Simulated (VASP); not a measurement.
# AcP (Pm-3m) in VASP: further runs

The runs below take AcP through single point, with PBE, PBEsol.

All numbers are computed with VASP 6.6.1; they aren't measurements. Logs are shortened: lines on timing, memory, paths and dates and some standing lists are left out, and cuts for length are marked.

### Step 1. The cell of the first run

Symmetry: Pm-3m, No. 221, cubic system. The conventional cell has a = 3.744 Å, b = 3.744 Å, c = 3.744 Å, α = 90.00°, β = 90.00°, γ = 90.00°. Ac (site symmetry m-3m) has 8 P at 3.24 Å and 6 Ac at 3.74 Å within 4.3 Å. P (site symmetry m-3m) has 8 Ac at 3.24 Å and 6 P at 3.74 Å within 4.3 Å.

### Step 2. Single point, PBE (26.24 Å³/atom)

Contents of INCAR:

```
PREC = Accurate
ENCUT = 500
EDIFF = 1E-6
ISMEAR = 0
SIGMA = 0.05
LREAL = F
LASPH = T
NELM = 200
ALGO = Normal
ISIF = 2
LWAVE = F
LCHARG = T
GGA = PE
LELF = T
LVHAR = T
NBANDS = 15
GGA_COMPAT = F
LMAXMIX = 6
```

Contents of KPOINTS:

```
Automatic mesh
0
Gamma
  10 10 10
```

Contents of POSCAR:

```
AcP
1.0
    3.7438401315      0.0000000000      0.0000000000
    0.0000000000      3.7438401315      0.0000000000
    0.0000000000      0.0000000000      3.7438401315
Ac P
1 1
Direct
    0.0000000000      0.0000000000      0.0000000000
    0.5000000000      0.5000000000      0.5000000000
```

Potentials or basis: VASP PAW PBE potentials, release 64 (Ac, P).

Run with:

```bash
> cat potpaw_PBE.64/Ac/POTCAR potpaw_PBE.64/P/POTCAR > POTCAR
> mpirun -np 1 vasp_std > vasp.out
```

OUTCAR:

```text
PREC = Accurate
   ENCUT = 500
   EDIFF = 1E-6
   ISMEAR = 0
   LREAL = F
   LASPH = T
   NELM = 200
   ISIF = 2
   GGA = PE

 ion  position               nearest neighbor table
   1  0.000  0.000  0.000-   2 3.24   2 3.24   2 3.24   2 3.24   2 3.24   2 3.24   2 3.24   2 3.24

   2  0.500  0.500  0.500-   1 3.24   1 3.24   1 3.24   1 3.24   1 3.24   1 3.24   1 3.24   1 3.24

  LATTYP: Found a simple cubic cell.
 ALAT       =     3.7438401315

  Lattice vectors:

 A1 = (   3.7438401315,   0.0000000000,   0.0000000000)
 A2 = (   0.0000000000,   3.7438401315,   0.0000000000)
 A3 = (   0.0000000000,   0.0000000000,   3.7438401315)

Analysis of symmetry for initial positions (statically):
=====================================================================
 Subroutine PRICEL returns:
 Original cell was already a primitive cell.

 Routine SETGRP: Setting up the symmetry group for a
 simple cubic supercell.

 Subroutine GETGRP returns: Found 48 space group operations
 (whereof 48 operations were pure point group operations)
 out of a pool of 48 trial point group operations.

The static configuration has the point symmetry O_h .

Analysis of symmetry for dynamics (positions and initial velocities):
=====================================================================
 Subroutine PRICEL returns:
 Original cell was already a primitive cell.

 Routine SETGRP: Setting up the symmetry group for a
 simple cubic supercell.

 Subroutine GETGRP returns: Found 48 space group operations
 (whereof 48 operations were pure point group operations)
 out of a pool of 48 trial point group operations.

The dynamic configuration has the point symmetry O_h .

 Subroutine INISYM returns: Found 48 space group operations
 (whereof 48 operations are pure point group operations),
 and found     1 'primitive' translations

----------------------------------------------------------------------------------------

                                     Primitive cell

  volume of cell :      52.4749

  direct lattice vectors                    reciprocal lattice vectors
     3.743840131  0.000000000  0.000000000     0.267105422  0.000000000  0.000000000
     0.000000000  3.743840131  0.000000000     0.000000000  0.267105422  0.000000000
     0.000000000  0.000000000  3.743840131     0.000000000  0.000000000  0.267105422

  length of vectors
     3.743840131  3.743840131  3.743840131     0.267105422  0.267105422  0.267105422

  position of ions in fractional coordinates (direct lattice)
     0.000000000  0.000000000  0.000000000
[... 78 lines left out ...]
   EDIFF  = 0.1E-05   stopping-criterion for ELM
   LREAL  =      F    real-space projection
   EDIFFG = 0.1E-04   stopping-criterion for IOM
   NSW    =      0    number of steps for IOM
   IBRION =     -1    ionic relax: 0-MD 1-quasi-New 2-CG
   NFREE  =      0    steps in history (QN), initial steepest desc. (CG)
   ISIF   =      2    stress and relaxation
   ISYM   =      2    0-nonsym 1-usesym 2-fastsym
   POTIM  = 0.5000    time-step for ionic-motion
   TEBEG  =    0.0;   TEEND  =   0.0 temperature during run
   PSTRESS=    0.0 pullay stress
   NELECT =      16.0000    total number of electrons
   NUPDOWN=      -1.0000    fix difference up-down
   EMIN   =  10.00;   EMAX   =-10.00  energy-range for DOS
[... 5 lines left out ...]
     AMIX     =   0.40;   BMIX     =  1.00
     AMIX_MAG =   1.60;   BMIX_MAG =  1.00
  volume/ion in A,a.u.               =      26.24       177.06
  Fermi-wavevector in a.u.,A,eV,Ry     =   1.101871  2.082235 16.519110  1.214120
  Thomas-Fermi vector in A             =   2.238305
   LORBIT       =      0    0 simple, 1 ext, 2 COOP (PROOUT), +10 PAW based schemes
   GGA     = PE    functional components
   LHFCALC =     F    Hartree Fock is set to
   AEXX    =    0.0000 exact exchange contribution
   IVDW    =     0    specifies the selected vdW correction
   LEPSILON=     F    determine dielectric tensor
   LRPA    =     F    only Hartree local field effects (RPA)
 non-spin polarized calculation
 Gauss-broadening in eV      SIGMA  =   0.05
  energy-cutoff  :      500.00
  volume of cell :       52.47
 maximum number of plane-waves:      1357
 NGX is ok and might be reduce to    28
   NGX = 13   NGY = 13   NGZ = 13

 number of electron      15.9999999 magnetization

 Free energy of the ion-electron system (eV)
  ---------------------------------------------------
  ext. energy  EPLUGINS =         0.00000000
  ---------------------------------------------------
  free energy    TOTEN  =       -11.66326574 eV

  energy without entropy =      -11.66250305  energy(sigma->0) =      -11.66288440

 E-fermi :   7.4284     XC(G=0): -10.4272

 val. band max:        7.4266404854   @ k =   0.1000   0.1000   0.0000
 cond. band min:       7.4610691642   @ k =   0.5000   0.4000   0.0000
 fundamental gap:      0.0344286788
 Fermi energy:         7.4283924585

 k-point     1 :       0.0000    0.0000    0.0000
  band No.  band energies     occupation
      1     -27.6236      2.00000
      2      -6.9450      2.00000
      3      -6.9450      2.00000
      4      -6.9450      2.00000
      5      -2.6709      2.00000
      6       6.7840      2.00000
      7       6.7840      2.00000
      8       7.6148      0.00000
      9       7.6148      0.00000
     10       7.6148      0.00000
     11      10.8613      0.00000
     12      12.4641      0.00000
     13      12.4641      0.00000
     14      12.4641      0.00000
[... 401 lines left out ...]
      2      -7.9306      2.00000
      3      -6.9984      2.00000
      4      -6.9545      2.00000
      5      -1.3989      2.00000
      6       4.4922      2.00000
      7       6.3023      2.00000
      8       6.9217      2.00000
      9       8.0311      0.00000
     10      10.0201      0.00000
     11      10.9595      0.00000
     12      11.3422      0.00000
     13      12.2793      0.00000
     14      12.5944      0.00000
     15      13.3942      0.00000

 [... further k-points ...]
[... 5 lines left out ...]
  --------------------------------------------------------------------------------------
  -------------------------------------------------------------------------------------
  Total        0.4527359      0.4527359      0.4527359      0.0000000      0.0000000     -0.0000000
  in kB       13.8230420     13.8230420     13.8230420      0.0000000      0.0000000     -0.0000000
  external PRESSURE =      13.8230420 kB  Pullay stress =       0.0000000 kB

 VOLUME and BASIS-vectors are now :
 -----------------------------------------------------------------------------
  energy-cutoff  :      500.00
  volume of cell :       52.47
      direct lattice vectors                 reciprocal lattice vectors
     3.743840131  0.000000000  0.000000000     0.267105422  0.000000000  0.000000000
     0.000000000  3.743840131  0.000000000     0.000000000  0.267105422  0.000000000
     0.000000000  0.000000000  3.743840131     0.000000000  0.000000000  0.267105422

 POSITION                                       TOTAL-FORCE (eV/Angst)
 -----------------------------------------------------------------------------------
      0.00000      0.00000      0.00000         0.000000      0.000000      0.000000
      1.87192      1.87192      1.87192         0.000000      0.000000      0.000000
 -----------------------------------------------------------------------------------
    total drift:                                0.000000      0.000000      0.000000

  FREE ENERGIE OF THE ION-ELECTRON SYSTEM (eV)
  ---------------------------------------------------
  free  energy   TOTEN  =       -11.6632657399 eV

  energy  without entropy=      -11.6625030541  energy(sigma->0) =      -11.66288440
```

stdout:

```text
POSCAR found type information on POSCAR AcP
 POSCAR found :  2 types and       2 ions
 scaLAPACK will be used
 LDA part: xc-table for (Slater+PW92), standard interpolation
 POSCAR, INCAR and KPOINTS ok, starting setup
 FFT: planning ... GRIDC
 FFT: planning ... GRID_SOFT
 FFT: planning ... GRID
 WAVECAR not read
 entering main loop
```

Run time: 54 s. Hardware: 1 thread of Intel Xeon 8259CL, shared host; peak memory 0.2 GiB.

What came out:

```
Free energy            : -11.6633 eV
Pressure               : 1.4 GPa
Band gap on the k mesh : zero (bands 8 and 9 overlap by 0.39 eV)
```

Caveat: spin-orbit coupling is left out, which moves the levels of the heavy elements.

### Step 3. Single point, PBE (26.69 Å³/atom)

This run uses another cell than the first one, of 26.69 Å³/atom.

Contents of INCAR:

```
SYSTEM = AcP
  PREC = Accurate
  ENCUT = 500
  EDIFF = 1E-6
  ISMEAR = 0
  SIGMA = 0.05
  LREAL = .False.
  LASPH = .True.
  NELM = 200
  ALGO = Normal
  ISIF = 2
  LWAVE = .False.
  LCHARG = .False.
  GGA = PE
  NBANDS = 15
  GGA_COMPAT = .False.
  LMAXMIX = 6
```

Contents of KPOINTS:

```
Automatic mesh
0
Gamma
  10 10 10
  0 0 0
```

Contents of POSCAR:

```
AcP
1.0
    3.7651188809      0.0000000000      0.0000000000
    0.0000000000      3.7651188809      0.0000000000
    0.0000000000      0.0000000000      3.7651188809
Ac P
1 1
Direct
    0.0000000000      0.0000000000      0.0000000000
    0.5000000000      0.5000000000      0.5000000000
```

Potentials or basis: VASP PAW PBE potentials, release 64 (Ac, P).

Run with:

```bash
> cat potpaw_PBE.64/Ac/POTCAR potpaw_PBE.64/P/POTCAR > POTCAR
> mpirun -np 1 vasp_std > vasp.out
```

Wall time 70 s (1 thread of Intel Xeon 8259CL, shared host); peak memory 0.2 GiB.

Results (log left out):

* Free energy: -11.6677 eV
* Pressure: 0.2 GPa
* Band gap on the k mesh: zero (bands 8 and 9 overlap by 0.37 eV)

Levels at points of the mesh, in eV from the Fermi level:
| k point | band 4 | band 5 | band 6 | band 7 | band 8 | band 9 | band 10 | band 11 | band 12 | band 13 |
| --- | --- | --- | --- | --- | --- | --- | --- | --- | --- | --- |
| (0.00, 0.00, 0.00) | -14.43 | -10.04 | -0.61 | -0.61 | 0.17 | 0.17 | 0.17 | 3.26 | 5.00 | 5.00 |
| (0.50, 0.00, 0.00) | -14.29 | -8.23 | -4.24 | -0.88 | -0.88 | 0.52 | 2.73 | 4.50 | 4.76 | 4.76 |
| (0.50, 0.50, 0.00) | -14.16 | -9.06 | -1.56 | -1.56 | -0.09 | 0.20 | 2.73 | 2.73 | 2.79 | 4.75 |
| (0.50, 0.50, 0.50) | -15.24 | -8.18 | -3.75 | -3.75 | -3.75 | 4.97 | 4.97 | 4.97 | 6.24 | 6.24 |

Caveat: spin-orbit coupling is left out, which moves the levels of the heavy elements.

### Step 4. Single point, PBE (26.77 Å³/atom)

This run uses another cell than the first one, of 26.77 Å³/atom.

Contents of INCAR:

```
SYSTEM = AcP
PREC = Accurate ; ENCUT = 500
EDIFF = 1E-6 ; ISMEAR = 0
SIGMA = 0.05 ; LREAL = .FALSE.
LASPH = .TRUE. ; NELM = 200
ALGO = Normal ; ISIF = 2
LWAVE = .FALSE. ; LCHARG = .FALSE.
GGA = PE ; NBANDS = 15
GGA_COMPAT = .FALSE. ; LMAXMIX = 6
```

Contents of KPOINTS:

```
regular mesh
0
G
  10 10 10
  0 0 0
```

Contents of POSCAR:

```
AcP
1.0
    3.7691371160      0.0000000000      0.0000000000
    0.0000000000      3.7691371160      0.0000000000
    0.0000000000      0.0000000000      3.7691371160
Ac P
1 1
Direct
    0.0000000000      0.0000000000      0.0000000000
    0.5000000000      0.5000000000      0.5000000000
```

Run with:

```bash
> cat potpaw_PBE.64/Ac/POTCAR potpaw_PBE.64/P/POTCAR > POTCAR
> mpirun -np 1 vasp_std > vasp.out
```

Run time: 64 s. Hardware: 1 thread of Intel Xeon 8259CL, shared host; peak memory 0.2 GiB.

It converged, with:

```
Free energy            : -11.6678 eV
Pressure               : 0.0 GPa
Band gap on the k mesh : zero (bands 8 and 9 overlap by 0.37 eV)
```

Levels at points of the mesh, in eV from the Fermi level:
| k point | band 5 | band 6 | band 7 | band 8 | band 9 | band 10 | band 11 | band 12 |
| --- | --- | --- | --- | --- | --- | --- | --- | --- |
| (0.00, 0.00, 0.00) | -10.03 | -0.61 | -0.61 | 0.16 | 0.16 | 0.16 | 3.23 | 4.99 |
| (0.50, 0.00, 0.00) | -8.23 | -4.23 | -0.87 | -0.87 | 0.52 | 2.73 | 4.49 | 4.76 |
| (0.50, 0.50, 0.00) | -9.05 | -1.56 | -1.56 | -0.09 | 0.20 | 2.72 | 2.72 | 2.78 |
| (0.50, 0.50, 0.50) | -8.18 | -3.73 | -3.73 | -3.73 | 4.96 | 4.96 | 4.96 | 6.22 |

Caveat: spin-orbit coupling is left out, which moves the levels of the heavy elements.

[end of part 1 of 2]

The gap in the log of VASP goes by the Fermi energy; the results here count the filled bands.